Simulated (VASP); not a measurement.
# Si3C (P1) in VASP: a series of runs

The runs below take Si3C through single point, with r2SCAN, PBEsol.

Everything below comes from runs of VASP 6.6.1. Logs are shortened: lines on timing, memory, paths and dates and some standing lists are left out, and cuts for length are marked.

## 1. The cell of the first run

The typed cell holds 64 atoms: a = 9.803 Å, b = 9.803 Å, c = 9.803 Å, α = 90.00°, β = 90.00°, γ = 90.00°.

## 2. Single point, r2SCAN

The input, POSCAR:

```
Si3C
1.0
    9.8033390000      0.0000000000      0.0000000000
    0.0000000000      9.8033390000      0.0000000000
    0.0000000000      0.0000000000      9.8033390000
Si C
48 16
Direct
    0.0263310000      0.9966540000      0.9903280000
    0.9761860000      0.9886260000      0.5192160000
    0.0053640000      0.5096000000      0.0072360000
    0.0212090000      0.5041430000      0.5047290000
    0.5308020000      0.0135030000      0.0106920000
    0.4922150000      0.9756860000      0.5141640000
    0.4776420000      0.5234260000      0.9762600000
    0.5117400000      0.4941850000      0.4930760000
    0.1046420000      0.1393470000      0.6417550000
    0.6263940000      0.1481220000      0.6211040000
    0.6488670000      0.6261830000      0.1278240000
    0.6385450000      0.6147050000      0.6447820000
    0.2321020000      0.2276150000      0.9992610000
    0.2292350000      0.2733480000      0.4891560000
    0.2356180000      0.7360260000      0.9843620000
    0.2503810000      0.7536230000      0.5303480000
    0.7357040000      0.2341180000      0.0149770000
    0.7544650000      0.7732160000      0.5047650000
    0.3716430000      0.3713230000      0.1204320000
    0.3859250000      0.3697260000      0.6359360000
    0.3742990000      0.8779080000      0.1164920000
    0.8627030000      0.3875230000      0.1430920000
    0.8681560000      0.3713360000      0.6379320000
    0.8606860000      0.8587290000      0.1008890000
    0.2307210000      0.0186140000      0.2318330000
    0.2576480000      0.9758300000      0.7545860000
    0.2248450000      0.5054140000      0.2434180000
    0.2441150000      0.5229380000      0.7480900000
    0.7274240000      0.0002750000      0.2596070000
    0.7686140000      0.9781270000      0.7367520000
    0.3723780000      0.1252030000      0.3772310000
    0.4047680000      0.1307160000      0.8577000000
    0.3719680000      0.6337480000      0.3746200000
    0.8572250000      0.1427200000      0.3992270000
    0.8926190000      0.1335700000      0.8621270000
    0.8684840000      0.6185670000      0.3610500000
    0.8542940000      0.6188790000      0.8687670000
    0.0189680000      0.2530490000      0.2583230000
    0.0160850000      0.7307350000      0.2214130000
    0.0041060000      0.7548860000      0.7368640000
    0.5287170000      0.2367580000      0.2407680000
    0.5258100000      0.7736880000      0.2700160000
    0.4705380000      0.7433330000      0.7624470000
    0.1037890000      0.3624840000      0.8564210000
    0.1194400000      0.8760030000      0.3759530000
    0.6625660000      0.3764510000      0.3706340000
    0.6172260000      0.3749650000      0.8511340000
    0.6408450000      0.8504160000      0.8913370000
    0.1165420000      0.1252970000      0.1221670000
    0.1308140000      0.6202290000      0.1088790000
    0.1282580000      0.6344100000      0.6290430000
    0.6315900000      0.1155630000      0.1338870000
    0.7541940000      0.2677310000      0.5117120000
    0.7524200000      0.7295730000      0.9949480000
    0.3730120000      0.8624150000      0.6378600000
    0.8809780000      0.8637330000      0.6241970000
    0.7535670000      0.5036530000      0.2523680000
    0.7515860000      0.4881650000      0.7527420000
    0.3498920000      0.6328070000      0.8700290000
    0.9828120000      0.2575600000      0.7466540000
    0.5062010000      0.2536970000      0.7394380000
    0.1239410000      0.3896560000      0.3700880000
    0.1308230000      0.8638140000      0.8694600000
    0.6252630000      0.8856450000      0.3962900000
```

The input, INCAR.step1:

```
SYSTEM = Si3C
PREC = Accurate ; ENCUT = 520
ISMEAR = -1 ; SIGMA = 0.05
LREAL = Auto ; LASPH = .True.
NELM = 80 ; NBANDS = 166
GGA = PE ; ALGO = Normal
EDIFF = 1E-4 ; LWAVE = .True.
LCHARG = .False.
```

The input, INCAR.step2:

```
SYSTEM = Si3C
PREC = Accurate ; ENCUT = 520
EDIFF = 1E-7 ; ISMEAR = -1
SIGMA = 0.05 ; LREAL = Auto
LASPH = .True. ; NELM = 80
ALGO = Normal ; ISIF = 2
LWAVE = .False. ; LCHARG = .True.
METAGGA = R2SCAN ; LMIXTAU = .True.
LELF = .True. ; LVHAR = .True.
NBANDS = 166 ; ISTART = 1
```

The input, KPOINTS:

```
Automatic mesh
0
Gamma
  1 1 1
  0 0 0
```

Potentials or basis: VASP PAW PBE potentials, release 64 (Si, C).

Started as:

```bash
> cat potpaw_PBE.64/Si/POTCAR potpaw_PBE.64/C/POTCAR > POTCAR
> cp INCAR.step1 INCAR
> mpirun -np 1 vasp_gam > vasp.out
> cp INCAR.step2 INCAR
> mpirun -np 1 vasp_gam > vasp.out
```

OUTCAR:

```text
SYSTEM = Si3C
   PREC = Accurate
   ENCUT = 520
   EDIFF = 1E-7
   ISMEAR = -1
   LREAL = Auto
   LASPH = .True.
   NELM = 80
   ISIF = 2
   METAGGA = R2SCAN
   ISTART = 1

 ion  position               nearest neighbor table
   1  0.026  0.997  0.990-  49 2.01  63 2.04  35 2.26  24 2.37  13 3.03  25 3.11
   2  0.976  0.989  0.519-  56 1.85  34 2.24  45 2.27   9 2.28  30 2.95  18 3.03  40 3.14
   3  0.005  0.510  0.007-  50 1.92  22 2.27  37 2.28  44 2.28  39 3.02
   4  0.021  0.504  0.505-  62 2.00  51 2.05  36 2.34  23 2.38  14 3.05
   5  0.531  0.014  0.011-  52 1.85  48 2.26  32 2.26  21 2.28  17 2.95  29 3.11  41 3.14
   6  0.492  0.976  0.514-  64 1.95  55 2.02  31 2.31  10 2.38  42 3.12
   7  0.478  0.523  0.976-  59 1.95  19 2.30  47 2.34  11 2.46  43 3.01
   8  0.512  0.494  0.493-  46 2.23  20 2.23  33 2.26  12 2.27
   9  0.105  0.139  0.642-  60 1.96   2 2.28  14 2.34  26 2.46  35 3.00  44 3.04
  10  0.626  0.148  0.621-  61 1.95  53 2.02   6 2.38  30 2.45  34 3.14
  11  0.649  0.626  0.128-  54 1.94  57 2.00  42 2.34   7 2.46  24 3.09  36 3.14  22 3.14
  12  0.639  0.615  0.645-  58 1.97   8 2.27  18 2.36  43 2.37  37 3.05  47 3.11
  13  0.232  0.228  0.999-  49 1.93  19 2.30  44 2.30  32 2.39   1 3.03  25 3.07
  14  0.229  0.273  0.489-  62 1.93  31 2.30  20 2.31   9 2.34   4 3.05  38 3.07
  15  0.236  0.736  0.984-  59 1.88  50 1.96  63 1.97  21 2.34  28 3.12
  16  0.250  0.754  0.530-  55 1.92  51 1.93  33 2.27  45 2.32  26 3.10  28 3.11  43 3.14
  17  0.736  0.234  0.015-  52 1.94  22 2.32  35 2.36  47 2.42   5 2.95  41 3.00
[... 10 lines left out ...]
  28  0.244  0.523  0.748-  59 1.91  51 1.96  20 2.32  44 2.34  43 3.10  16 3.11  15 3.12
  29  0.727  0.000  0.260-  52 1.92  64 2.02  34 2.33  24 2.46  42 2.98  41 3.03   5 3.11
  30  0.769  0.978  0.737-  56 1.92  35 2.30  48 2.33  10 2.45   2 2.95  18 3.04
  31  0.372  0.125  0.377-  25 2.25  14 2.30   6 2.31  41 2.31
  32  0.405  0.131  0.858-  61 1.95   5 2.26  26 2.33  13 2.39
  33  0.372  0.634  0.375-   8 2.26  16 2.27  42 2.28  27 2.31
  34  0.857  0.143  0.399-  53 1.93   2 2.24  29 2.33  38 2.36  46 3.00  10 3.14
  35  0.893  0.134  0.862-  60 1.88   1 2.26  30 2.30  17 2.36   9 3.00  44 3.05
  36  0.868  0.619  0.361-  57 1.92  39 2.28   4 2.34  18 2.35  22 3.11  46 3.12  11 3.14
  37  0.854  0.619  0.869-  54 1.92  58 1.99   3 2.28  40 2.37  12 3.05  48 3.10
  38  0.019  0.253  0.258-  62 2.01  49 2.07  22 2.32  34 2.36  14 3.07  25 3.11
  39  0.016  0.731  0.221-  50 1.91  36 2.28  24 2.30  45 2.31  27 3.02   3 3.02
  40  0.004  0.755  0.737-  56 1.95  51 2.00  63 2.09  37 2.37   2 3.14
  41  0.529  0.237  0.241-  52 1.88  46 2.28  31 2.31  19 2.35  17 3.00  29 3.03   5 3.14
  42  0.526  0.774  0.270-  64 1.92  33 2.28  11 2.34  21 2.35  29 2.98   6 3.12
  43  0.471  0.743  0.762-  59 1.92  55 1.94  48 2.34  12 2.37   7 3.01  26 3.09  28 3.10  16 3.14

  44  0.104  0.362  0.856-  60 1.90   3 2.28  13 2.30  28 2.34   9 3.04  35 3.05
  45  0.119  0.876  0.376-  25 2.27   2 2.27  39 2.31  16 2.32
  46  0.663  0.376  0.371-  57 1.92  53 1.96   8 2.23  41 2.28  22 2.97  34 3.00  36 3.12
  47  0.617  0.375  0.851-  61 1.95  58 1.97   7 2.34  17 2.42  20 3.10  12 3.11
  48  0.641  0.850  0.891-  54 1.91   5 2.26  30 2.33  43 2.34  24 2.98  37 3.10
  49  0.117  0.125  0.122-  25 1.87  13 1.93   1 2.01  38 2.07
  50  0.131  0.620  0.109-  39 1.91   3 1.92  15 1.96  27 1.96
  51  0.128  0.634  0.629-  16 1.93  28 1.96  40 2.00   4 2.05
  52  0.632  0.116  0.134-   5 1.85  41 1.88  29 1.92  17 1.94
  53  0.754  0.268  0.512-  34 1.93  23 1.95  46 1.96  10 2.02
  54  0.752  0.730  0.995-  48 1.91  37 1.92  11 1.94  24 1.95
[... 8 lines left out ...]
  63  0.131  0.864  0.869-  15 1.97  26 2.00   1 2.04  40 2.09
  64  0.625  0.886  0.396-  42 1.92   6 1.95  18 1.99  29 2.02

  LATTYP: Found a simple cubic cell.
 ALAT       =     9.8033390000

  Lattice vectors:

 A1 = (   9.8033390000,   0.0000000000,   0.0000000000)
 A2 = (   0.0000000000,   9.8033390000,   0.0000000000)
 A3 = (   0.0000000000,   0.0000000000,   9.8033390000)

Analysis of symmetry for initial positions (statically):
=====================================================================
 Subroutine PRICEL returns:
 Original cell was already a primitive cell.

 Routine SETGRP: Setting up the symmetry group for a
 simple cubic supercell.

 Subroutine GETGRP returns: Found  1 space group operations
 (whereof  1 operations were pure point group operations)
 out of a pool of 48 trial point group operations.

The static configuration has the point symmetry C_1 .

Analysis of symmetry for dynamics (positions and initial velocities):
[... 187 lines left out ...]

 Found      1 irreducible k-points:

 Following reciprocal coordinates:
            Coordinates               Weight
  0.000000  0.000000  0.000000      1.000000
   k-points           NKPTS =      1   k-points in BZ     NKDIM =      1   number of bands    NBANDS=    166
[... 6 lines left out ...]
   NGXF,Y,Z  is equivalent  to a cutoff of  27.13, 27.13, 27.13 a.u.
 SYSTEM =  Si3C
   PREC   = accura    normal or accurate (medium, high low for compatibility)
   ISTART =      1    job   : 0-new  1-cont  2-samecut
   ICHARG =      0    charge: 1-file 2-atom 10-const
   ISPIN  =      1    spin polarized calculation?
   LNONCOLLINEAR =      F non collinear calculations
   LSORBIT =      F    spin-orbit coupling
   LASPH  =      T    aspherical Exc in radial PAW
   ENCUT  =  520.0 eV  38.22 Ry    6.18 a.u.  18.23 18.23 18.23*2*pi/ulx,y,z
   NELM   =     80;   NELMIN=  2; NELMDL=  0     # of ELM steps
   EDIFF  = 0.1E-06   stopping-criterion for ELM
   LREAL  =      T    real-space projection
   EDIFFG = 0.1E-05   stopping-criterion for IOM
   NSW    =      0    number of steps for IOM
   IBRION =     -1    ionic relax: 0-MD 1-quasi-New 2-CG
   NFREE  =      0    steps in history (QN), initial steepest desc. (CG)
   ISIF   =      2    stress and relaxation
   ISYM   =      2    0-nonsym 1-usesym 2-fastsym
   POTIM  = 0.5000    time-step for ionic-motion
   TEBEG  =    0.0;   TEEND  =   0.0 temperature during run
   PSTRESS=    0.0 pullay stress
   NELECT =     256.0000    total number of electrons
   NUPDOWN=      -1.0000    fix difference up-down
   EMIN   =  10.00;   EMAX   =-10.00  energy-range for DOS
   EFERMI =   0.00;   METHOD = LEGACY
   ISMEAR =    -1;   SIGMA  =   0.05  broadening in eV -4-tet -1-fermi 0-gaus
   EFERMI_NEDOS =   21; number of points for ismear=-14 and -15
   IALGO  =     38    algorithm
   IMIX   =      4    mixing-type and parameters
     AMIX     =   0.40;   BMIX     =  1.00
     AMIX_MAG =   1.60;   BMIX_MAG =  1.00
  volume/ion in A,a.u.               =      14.72        99.34
  Fermi-wavevector in a.u.,A,eV,Ry     =   1.060346  2.003763 15.297478  1.124333
  Thomas-Fermi vector in A             =   2.195723
   LORBIT       =      0    0 simple, 1 ext, 2 COOP (PROOUT), +10 PAW based schemes
   METAGGA = R2SCAN    functional components
   LHFCALC =     F    Hartree Fock is set to
   AEXX    =    0.0000 exact exchange contribution
   IVDW    =     0    specifies the selected vdW correction
   LEPSILON=     F    determine dielectric tensor
   LRPA    =     F    only Hartree local field effects (RPA)
 non-spin polarized calculation
  energy-cutoff  :      520.00
  volume of cell :      942.15
 maximum number of plane-waves:     12707
 NGX is ok and might be reduce to    80

 number of electron     255.9999997 magnetization

 Free energy of the ion-electron system (eV)
  ---------------------------------------------------
  ext. energy  EPLUGINS =         0.00000000
  ---------------------------------------------------
  free energy    TOTEN  =      -564.79284894 eV

  energy without entropy =     -564.77103719  energy(sigma->0) =     -564.78194307

 E-fermi :   7.6502     XC(G=0): -10.7748

 val. band max:        7.4431011602   @ k =   0.0000   0.0000   0.0000
 cond. band min:       7.8428289045   @ k =   0.0000   0.0000   0.0000
 fundamental gap:      0.3997277443
 Fermi energy:         7.6501508809

 k-point     1 :       0.0000    0.0000    0.0000
  band No.  band energies     occupation
      1      -7.9687      2.00000
      2      -7.3119      2.00000
      3      -7.0515      2.00000
      4      -7.0172      2.00000
      5      -6.8596      2.00000
      6      -6.8358      2.00000
[... 132 lines left out ...]
    139       9.1797      0.00000
    140       9.2316      0.00000
 [bands above 140 left out]

------------------------ aborting loop because EDIFF is reached ----------------------------------------

  FORCE on cell =-STRESS in cart. coord.  units (eV):
  Direction    XX          YY          ZZ          XY          YZ          ZX
  --------------------------------------------------------------------------------------
  -------------------------------------------------------------------------------------
  Total        7.0277986      4.3551790      1.2453031     -0.4054901      2.3861152      0.0949684
  in kB       11.9510986      7.4061845      2.1176958     -0.6895548      4.0576999      0.1614982
  external PRESSURE =       7.1583263 kB  Pullay stress =       0.0000000 kB

 VOLUME and BASIS-vectors are now :
 -----------------------------------------------------------------------------
  energy-cutoff  :      520.00
  volume of cell :      942.15
      direct lattice vectors                 reciprocal lattice vectors
     9.803339000  0.000000000  0.000000000     0.102006061  0.000000000  0.000000000
     0.000000000  9.803339000  0.000000000     0.000000000  0.102006061  0.000000000
     0.000000000  0.000000000  9.803339000     0.000000000  0.000000000  0.102006061

 POSITION                                       TOTAL-FORCE (eV/Angst)
 -----------------------------------------------------------------------------------
      0.25813      9.77054      9.70852        -0.213661      0.099549     -0.081956
      9.56988      9.69184      5.09005         0.017781      0.058104      0.003140
      0.05259      4.99578      0.07094        -0.159199     -0.137504     -0.026523
      0.20792      4.94228      4.94803        -0.180246      0.091968     -0.109267
      5.20363      0.13237      0.10482        -0.077064      0.068436     -0.045417
      4.82535      9.56498      5.04052        -0.056376      0.136455     -0.062610
[... 56 lines left out ...]
      1.28250      8.46826      8.52361         0.024222      0.090322      0.038996
      6.12967      8.68228      3.88497        -0.024444     -0.078592     -0.017142
 -----------------------------------------------------------------------------------
    total drift:                               -0.015151      0.003360     -0.003930

  FREE ENERGIE OF THE ION-ELECTRON SYSTEM (eV)
  ---------------------------------------------------
  free  energy   TOTEN  =      -564.7928489383 eV

  energy  without entropy=     -564.7710371934  energy(sigma->0) =     -564.78194307
```

It took 18 min on 1 thread of Intel Xeon Platinum 8259CL at 2.50GHz (Skylake/Cascade Lake), shared host; peak memory 1.1 GiB.

What came out:

```
Free energy   : -564.7928 eV
Pressure      : 0.7 GPa
Largest force : 0.299 eV/Å
```

Forces on the atoms (eV/Å):
```
Si  -0.214  0.100 -0.082
Si   0.018  0.058  0.003
Si  -0.159 -0.138 -0.027
Si  -0.180  0.092 -0.109
Si  -0.077  0.068 -0.045
Si  -0.056  0.136 -0.063
Si  -0.024 -0.104 -0.007
Si  -0.001  0.059 -0.025
Si  -0.070 -0.111 -0.090
Si  -0.040 -0.150  0.032
Si  -0.081  0.050 -0.021
Si  -0.221 -0.029 -0.116
Si   0.151  0.166 -0.057
Si   0.188 -0.149  0.021
Si   0.164 -0.024  0.033
Si   0.070 -0.114 -0.182
Si   0.034  0.150 -0.024
Si  -0.006 -0.151  0.020
Si  -0.091 -0.049 -0.030
Si   0.019  0.017 -0.112
Si   0.017  0.053  0.034
Si   0.205  0.046 -0.045
Si   0.054 -0.087  0.023
Si   0.192 -0.125  0.136
Si   0.097 -0.017  0.048
Si   0.097  0.085 -0.049
Si   0.216 -0.106 -0.014
Si   0.063 -0.017  0.067
Si   0.047  0.030 -0.013
Si   0.074  0.168  0.046
Si  -0.078 -0.063 -0.098
Si  -0.129 -0.016  0.052
Si   0.009 -0.047  0.129
Si   0.129 -0.070  0.031
Si  -0.029 -0.128 -0.060
Si   0.112  0.072 -0.132
Si   0.117 -0.003  0.170
Si  -0.230  0.188 -0.035
Si  -0.286  0.006  0.070
Si  -0.082  0.072 -0.018
Si  -0.107 -0.005 -0.028
Si  -0.105 -0.097 -0.021
Si   0.076 -0.078  0.037
Si   0.107  0.064  0.186
Si   0.034  0.037  0.015
Si  -0.188  0.084  0.051
Si  -0.080  0.125  0.054
Si  -0.064  0.048 -0.016
C    0.158 -0.153 -0.005
C   -0.081  0.021  0.009
C   -0.007  0.019 -0.019
C   -0.104  0.013 -0.036
C    0.013 -0.121 -0.030
C    0.020  0.013  0.029
C   -0.074 -0.089 -0.033
C   -0.023  0.077 -0.069
C    0.167 -0.171  0.067
C    0.025  0.051  0.057
C    0.002 -0.003 -0.002
C    0.019  0.100  0.106
C    0.100  0.118  0.059
C    0.095  0.015  0.107
C    0.024  0.090  0.039
C   -0.024 -0.079 -0.017
```

Stress tensor (GPa, compression positive):
```
 1.20 -0.07  0.02
-0.07  0.74  0.41
 0.02  0.41  0.21
```

Levels at points of the mesh, in eV from the Fermi level:
| k point | band 124 | band 125 | band 126 | band 127 | band 128 | band 129 | band 130 | band 131 | band 132 | band 133 |
| --- | --- | --- | --- | --- | --- | --- | --- | --- | --- | --- |
| (0.00, 0.00, 0.00) | -0.89 | -0.67 | -0.33 | -0.28 | -0.21 | 0.19 | 0.50 | 0.52 | 0.63 | 0.67 |

Caveat: the k points lie up to 0.64 Å⁻¹ apart; the PAW data sets were made with another functional, which shifts forces and pressure a little.

## 3. Single point, PBEsol

The input, INCAR:

```
PREC     = Accurate       # precision mode
ENCUT    = 520            # plane-wave cutoff, eV
EDIFF    = 1E-7           # SCF threshold, eV
ISMEAR   = -1             # smearing method
SIGMA    = 0.05           # smearing width, eV
LREAL    = Auto         
LASPH    = T              # aspherical terms in the spheres
NELM     = 60             # most SCF steps
ALGO     = Normal         # electronic algorithm
ISIF     = 2              # what is computed and relaxed
LWAVE    = F              # write WAVECAR
LCHARG   = T              # write CHGCAR
GGA      = PS             # functional
LELF     = T              # ELF
LVHAR    = T            
NBANDS   = 166            # bands
```

The input, KPOINTS:

```
Automatic mesh
0
Gamma
  1 1 1
  0.5 0.5 0.5
```

POSCAR, as its differences from that of step 2:

```diff
@@ -2,5 +2,5 @@
 1.0
-    9.8033390000      0.0000000000      0.0000000000
-    0.0000000000      9.8033390000      0.0000000000
-    0.0000000000      0.0000000000      9.8033390000
+    9.8033389430      0.0000000000      0.0000000000
+    0.0000000000      9.8033389430      0.0000000000
+    0.0000000000      0.0000000000      9.8033389430
 Si C
```

Potentials or basis: VASP PAW PBE potentials, release 64 (Si, C).

Started as:

```bash
> cat potpaw_PBE.64/Si/POTCAR potpaw_PBE.64/C/POTCAR > POTCAR
> mpirun -np 1 vasp_std > vasp.out
```

It took 6.8 min on 1 thread of Intel Xeon Platinum 8259CL at 2.50GHz (Skylake/Cascade Lake), shared host; peak memory 0.95 GiB.

Results (log left out):

| Quantity | Value |
| --- | --- |
| Free energy | -416.0227 eV |
| Pressure | 0.2 GPa |
| Largest force | 0.045 eV/Å |
| Band gap on the k mesh | 0.72 eV |

Forces in eV/Å, atoms in the order of the input:
```
Si   0.002  0.009  0.010
Si   0.023 -0.005 -0.015
Si   0.016 -0.003 -0.027
Si  -0.007  0.002 -0.016
Si   0.005  0.009 -0.005
Si  -0.020 -0.013 -0.007
Si   0.006  0.007  0.008
Si  -0.016 -0.012 -0.019
Si   0.001  0.014  0.003
Si  -0.002  0.006 -0.003
Si  -0.031 -0.009 -0.031
Si   0.004  0.022  0.000
Si   0.010  0.001  0.015
Si   0.013 -0.018  0.009
Si   0.010  0.012  0.006
Si   0.012  0.005 -0.013
Si  -0.004  0.000 -0.019
Si  -0.003 -0.016  0.009
Si   0.021 -0.017  0.004
Si   0.012 -0.009  0.005
Si  -0.023 -0.025  0.004
Si   0.003 -0.019  0.016
Si  -0.005 -0.004  0.016
Si  -0.022  0.010  0.010
Si   0.002 -0.016 -0.003
Si   0.002 -0.006  0.005
Si   0.002  0.000  0.012
Si   0.013 -0.011  0.019
Si   0.004 -0.023  0.005
Si  -0.022  0.003  0.004
Si   0.001  0.017  0.016
Si   0.001  0.003  0.001
Si  -0.001 -0.005 -0.001
Si   0.001  0.007 -0.011
Si  -0.029  0.011  0.008
Si  -0.024 -0.011  0.031
Si   0.020  0.005  0.007
Si  -0.011  0.019 -0.014
Si   0.028  0.005 -0.005
Si   0.017 -0.002 -0.003
Si  -0.034  0.007 -0.010
Si  -0.003  0.002  0.001
Si   0.003  0.000  0.009
Si   0.003  0.016 -0.007
Si  -0.007  0.007 -0.002
Si   0.002 -0.002  0.009
Si  -0.007 -0.008  0.000
Si  -0.008  0.000 -0.010
C    0.006  0.012  0.031
C    0.000  0.002  0.004
C   -0.006 -0.007 -0.016
C    0.010  0.015 -0.005
C    0.010  0.009 -0.015
C    0.002 -0.003  0.001
C    0.002 -0.019 -0.010
C    0.006 -0.005  0.002
C   -0.008  0.004 -0.004
C    0.014  0.006 -0.002
C    0.026 -0.014 -0.003
C   -0.002  0.018  0.001
C   -0.006  0.015 -0.009
C   -0.012 -0.005  0.012
C   -0.028 -0.007 -0.018
C    0.023  0.014  0.012
```

Stress tensor (GPa, compression positive):
```
 0.43 -0.23  0.13
-0.23  0.35  0.32
 0.13  0.32 -0.20
```

Levels at points of the mesh, in eV from the valence-band top:
| k point | band 124 | band 125 | band 126 | band 127 | band 128 | band 129 | band 130 | band 131 | band 132 | band 133 |
| --- | --- | --- | --- | --- | --- | --- | --- | --- | --- | --- |
| (0.50, 0.50, 0.50) | -0.33 | -0.25 | -0.20 | -0.14 | 0.00 | 0.72 | 0.84 | 0.95 | 1.09 | 1.17 |

Caveat: the k points lie up to 0.64 Å⁻¹ apart; the PAW data sets were made with another functional, which shifts forces and pressure a little; a shifted mesh leaves out Γ, where band edges can lie. A k mesh can miss the band edges.
